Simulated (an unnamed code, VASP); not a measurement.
One calculation of LaZn, two programs

INCAR

```
SYSTEM = LaZn
PREC = Accurate ; ENCUT = 520
EDIFF = 1E-6 ; ISMEAR = -1
SIGMA = 0.05 ; LREAL = .FALSE.
LASPH = .TRUE. ; NELM = 80
ALGO = Normal ; ISIF = 2
LWAVE = .FALSE. ; LCHARG = .TRUE.
GGA = CA ; LELF = .TRUE.
LVHAR = .TRUE. ; NBANDS = 18
```

File KPOINTS:

```
regular mesh
0
G
  9 9 9
  0 0 0
```

File POSCAR:

```
LaZn
1.0
    3.7500000000      0.0000000000      0.0000000000
    0.0000000000      3.7500000000      0.0000000000
    0.0000000000      0.0000000000      3.7875000000
La Zn
1 1
Direct
    0.5000000000      0.5000000000      0.5000000000
    0.0000000000      0.0000000000      0.0000000000
```

Input for the unnamed code:

```yaml
crystal:
  lattice:
    - [3.75, 0.0, 0.0]
    - [0.0, 3.75, 0.0]
    - [0.0, 0.0, 3.7875]
  atoms:
    - { symbol: La, position: [0.5, 0.5, 0.5] }
    - { symbol: Zn, position: [0.0, 0.0, 0.0] }
kpoints:
  mp_grid: { grid: [9, 9, 9] }
  band_path:
    path:
      - [0.0, 0.0, 0.0]
      - [0.0, 0.5, 0.0]
      - [0.5, 0.5, 0.0]
      - [0.0, 0.0, 0.0]
      - [0.0, 0.0, 0.5]
      - [0.0, 0.5, 0.5]
      - [0.5, 0.5, 0.5]
      - [0.0, 0.0, 0.5]
      - [0.0, 0.5, 0.0]
    npoints: 5
scf:
  occupations: { method: fermi_dirac, width: 0.05 }
hamiltonian:
  xc: lda
  pseudopotentials: { kind: all_electron, lapw: { basis_error: 0.001 } }
output:
  forces: true
  stress: true
  eigenvalues: true
```

Change from the starting cell: zz strain of +1 %.

Alike in both runs: task single point; functional LDA; k mesh 9 × 9 × 9; occupations fermi-dirac, width 0.05 eV; no spin polarisation.

```csv
,VASP,unnamed code
version,VASP 6.6.1,unnamed code
potentials or method,"VASP PAW LDA potentials, release 64 (La, Zn), cutoff 520 eV","all-electron LAPW, scalar-relativistic"
```

```tsv
	VASP	unnamed code	unnamed code less VASP
pressure (GPa)	-4.4	-4.4	0.00
traceless stress, the component that is largest in VASP (GPa)	-0.19	-0.18	+0.001
```

LDA's correlation is that of Perdew and Zunger in VASP and of Perdew and Wang (1992) in the unnamed code. The unnamed code ran all-electron here, and VASP with PAW potentials.

Neither program's run includes spin-orbit coupling.

Cost of the runs:

|  | unnamed code | VASP |
| --- | --- | --- |
| wall time | 22 s | not given |
| run on | 1 thread | 1 core |
| processor | Arm Neoverse V1 | Intel Xeon Platinum 8488C (Sapphire Rapids) |
| launch command | `dft run input.yaml --threads 1 --pin off --max-ram 3072MiB --backend cpu --events-out ev --progress --plain --runs-dir out` | `mpirun -np 1 vasp_std > vasp.out` |

Each run was timed once on a host shared with other jobs, which can slow it. A run may also have computed things that aren't shown. The unnamed code was a development build.
